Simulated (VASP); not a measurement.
CaF2:

```
Ca F
1.0
     0.00000    2.71959    2.71959
     2.71959    0.00000    2.71959
     2.71959    2.71959    0.00000
Ca F
1 2
Cartesian
  0.0000 0.0000 0.0000
  1.3598 1.3598 1.3598
  4.0794 4.0794 4.0794
```

Base run:

| Item | Value |
| --- | --- |
| Program | VASP 6.6.1 |
| Functional | PBE |
| Potentials or basis | VASP PAW PBE potentials, release 64 (Ca_sv, F) |
| Cutoff | 600 eV |
| k mesh | 8 × 8 × 8 |
| Occupations | gaussian, width 0.01 eV |
| Spin | no spin polarisation |

Its results: band gap on the k mesh 7.36 eV (least direct gap 7.61 eV); pressure 3.6 GPa.

Problem. The run is repeated on the same cell with these changes: functional from PBE to r2SCAN; cutoff from 600 eV to 660 eV; k mesh from 8 × 8 × 8 to 4 × 4 × 4. What comes out?

Solution. Band gap on the k mesh 8.03 eV (least direct gap 8.29 eV); pressure 0.4 GPa.

Several settings changed at once.

Caveats: some runs use coarse meshes; the cell stands under pressure (at least some runs); the PAW data sets were made with another functional, which shifts forces and pressure a little (at least some runs).

A k mesh can miss the band edges.

Wall times with 3 atoms in the input: PBE single point, 37 s; r2SCAN single point, 40 s. They ran on one MPI rank of AMD EPYC 7R13 (Zen 3). Launch command: `mpirun -np 1 vasp_std > vasp.out`. The times give a sense of scale, and aren't a controlled comparison. The hosts were shared, so the times are rough.
